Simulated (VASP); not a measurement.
Set up this calculation in VASP 6.6.1, as the native input.

```yaml
Task: single point
Functional: r2SCAN
Potentials_or_basis: VASP PAW PBE potentials, release 64 (Mn_pv, S)
Cutoff: 520 eV
k_mesh: 10 × 10 × 10
Occupations: gaussian, width 0.05 eV
Spin: collinear spin, ferromagnetic start
Starting_moments: "[4.73, 0.12] μB"
Dipole_correction: no
Further_INCAR_settings: ALGO = Normal; EDIFF = 1e-06; NBANDS = 20
```

MnS:

```
Mn S
1.0
     0.00000    2.80000    2.80000
     2.80000    0.00000    2.80000
     2.80000    2.80000    0.00000
Mn S
1 1
Direct
  0.96652 0.03348 0.03348
  0.75000 0.75000 0.75000
```

This cell differs from its parent crystal: all Mn atoms moved +0.188 Å, as atom 1 along Cartesian [1 0 0].

These files were run (other wordings do the same):

POSCAR

```
MnS
1.0
    0.0000000000      2.8000000000      2.8000000000
    2.8000000000      0.0000000000      2.8000000000
    2.8000000000      2.8000000000      0.0000000000
Mn S
1 1
Direct
   -0.0334821429      0.0334821429      0.0334821429
    0.7500000000      0.7500000000      0.7500000000
```

INCAR.step1

```
PREC = Accurate
ENCUT = 520
ISMEAR = 0
SIGMA = 0.05
LREAL = F
LASPH = T
NELM = 150
ISPIN = 2
MAGMOM = 4.73 0.12
LMAXMIX = 4
NBANDS = 20
GGA = PE
ALGO = Normal
EDIFF = 1E-4
LWAVE = T
LCHARG = F
```

INCAR.step2

```
PREC = Accurate
ENCUT = 520
EDIFF = 1E-6
ISMEAR = 0
SIGMA = 0.05
LREAL = F
LASPH = T
NELM = 150
ALGO = Normal
ISIF = 2
LWAVE = F
LCHARG = F
ISPIN = 2
MAGMOM = 4.73 0.12
LORBIT = 11
LMAXMIX = 4
METAGGA = R2SCAN
LMIXTAU = T
NBANDS = 20
ISTART = 1
```

KPOINTS

```
Automatic mesh
0
Gamma
  10 10 10
```

Potentials or basis: VASP PAW PBE potentials, release 64 (Mn_pv, S).

Command:

```bash
$ cat potpaw_PBE.64/Mn_pv/POTCAR potpaw_PBE.64/S/POTCAR > POTCAR
$ cp INCAR.step1 INCAR
$ mpirun -np 1 vasp_std > vasp.out
$ cp INCAR.step2 INCAR
$ mpirun -np 1 vasp_std > vasp.out
```

Results of the run:

```
Pressure                                              : 2.8 GPa
Largest force                                         : 1.048 eV/Å
Band gap on the k mesh                                : 0.47 eV (least direct gap 1.26 eV)
Net moment                                            : 5.00 μB per cell
Site moments                                          : Mn +4.46; S +0.08 μB
Valence electrons inside the program's atomic spheres : Mn 11.38; S 3.81
```

Caveat: the cell differs from its parent crystal (all Mn atoms moved +0.188 Å, as atom 1 along Cartesian [1 0 0]); the PAW data sets were made with another functional, which shifts forces and pressure a little; a cell with one magnetic atom can't hold antiferromagnetic order, which such compounds often take.

It took 35 min on 1 thread of Intel Xeon 8259CL, with other jobs on the host, peak memory 0.36 GiB.
